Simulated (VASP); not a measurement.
Input of a VASP 6.6.1 run:

File INCAR:

```
  PREC = Accurate
  ENCUT = 600
  EDIFF = 1E-7
  ISMEAR = 0
  SIGMA = 0.02
  LREAL = F
  LASPH = T
  NELM = 80
  ALGO = Normal
  ISIF = 3
  LWAVE = F
  LCHARG = F
  GGA = PE
  IVDW = 12
  IBRION = 2
  NSW = 90
  EDIFFG = -0.02
```

The input KPOINTS:

```
Automatic mesh
0
Gamma
  6 6 6
```

File POSCAR:

```
Se
1.0
    5.6810000000      3.2799268793      1.4763333333
   -5.6810000000      3.2799268793      1.4763333333
    0.0000000000     -6.5598537585      1.4763333333
Se
6
Direct
    0.2806600000      0.1625100000      0.9181800000
    0.9181800000      0.2806600000      0.1625100000
    0.1625100000      0.9181800000      0.2806600000
    0.7193400000      0.8374900000      0.0818200000
    0.0818200000      0.7193400000      0.8374900000
    0.8374900000      0.0818200000      0.7193400000
```

Potentials or basis: VASP PAW PBE potentials, release 64 (Se).

The run is started by

```bash
$ cat potpaw_PBE.64/Se/POTCAR > POTCAR
$ mpirun -np 1 vasp_std > vasp.out
```

Question: Estimate the relaxed cell.

Answer: a = 6.438 Å, b = 6.438 Å, c = 6.438 Å, α = 114.91°, β = 114.91°, γ = 114.91°.

Question: Estimate the dispersion energy per atom.

Answer: -0.345 eV.

Question: Estimate the band gap on the k mesh.

Answer: 1.00 eV (least direct gap 1.09 eV).

Question: Predict the space group after relaxing (to 0.1 Å).

Answer: R-3 (No. 148).

Forces on the atoms (eV/Å):
```
Se  -0.016  0.000 -0.004
Se   0.008 -0.014 -0.004
Se   0.008  0.014 -0.004
Se   0.016  0.000  0.004
Se  -0.008  0.014  0.004
Se  -0.008 -0.014  0.004
```

A k mesh can miss the band edges. PBE gaps usually lie below the measured ones, often by a third to a half.

Timing: the PBE+D3(BJ) cell relaxation behind this (6 atoms in its input) took 31 min of wall time on one MPI rank of AMD EPYC 9R45 (Zen 5). The host was shared, so the time is rough.
